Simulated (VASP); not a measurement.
Set up this calculation in VASP 6.6.1, as the native input.

```yaml
Task: single point
Functional: PBE
Potentials_or_basis: VASP PAW PBE potentials, release 64 (O, Se, Ca_sv)
Cutoff: 600 eV
k_mesh: 4 × 4 × 4
Occupations: gaussian, width 0.01 eV
Spin: no spin polarisation
Dipole_correction: no
Further_INCAR_settings: ALGO = Normal; EDIFF = 1e-06; NBANDS = 24
```

The structure of Ca2SeO lies in POSCAR:

```
Ca2SeO
1.0
    1.8846278427      1.0880903923      6.2920270347
   -1.8846278427      1.0880903923      6.2920270347
    0.0000000000     -2.1761807846      6.2920270347
O Se Ca
1 1 2
Direct
    1.0000000000      0.0000000000      0.0000000000
    0.5000000000      0.5000000000      0.5000000000
    0.2639739702      0.2639739702      0.2639739702
    0.7360260298      0.7360260298      0.7360260298
```

These files were run (other wordings do the same):

INCAR

```
PREC = Accurate
ENCUT = 600
EDIFF = 1E-6
ISMEAR = 0
SIGMA = 0.01
LREAL = False
LASPH = True
NELM = 120
ALGO = Normal
ISIF = 2
LWAVE = False
LCHARG = False
GGA = PE
NBANDS = 24
GGA_COMPAT = False
```

KPOINTS

```
Automatic mesh
0
Gamma
  4 4 4
```

Potentials or basis: VASP PAW PBE potentials, release 64 (O, Se, Ca_sv).

Launch:

```sh
$ cat potpaw_PBE.64/O/POTCAR potpaw_PBE.64/Se/POTCAR potpaw_PBE.64/Ca_sv/POTCAR > POTCAR
$ mpirun -np 1 vasp_std > vasp.out
```

It gave:

* Pressure: 1.6 GPa
* Largest force: 0.041 eV/Å
* Band gap on the k mesh: 1.67 eV (least direct gap 2.20 eV)

Caveat: the k points lie up to 0.49 Å⁻¹ apart.

It took 2.3 min on 1 thread of Intel Xeon 8481C (shared host), peak memory 0.38 GiB.
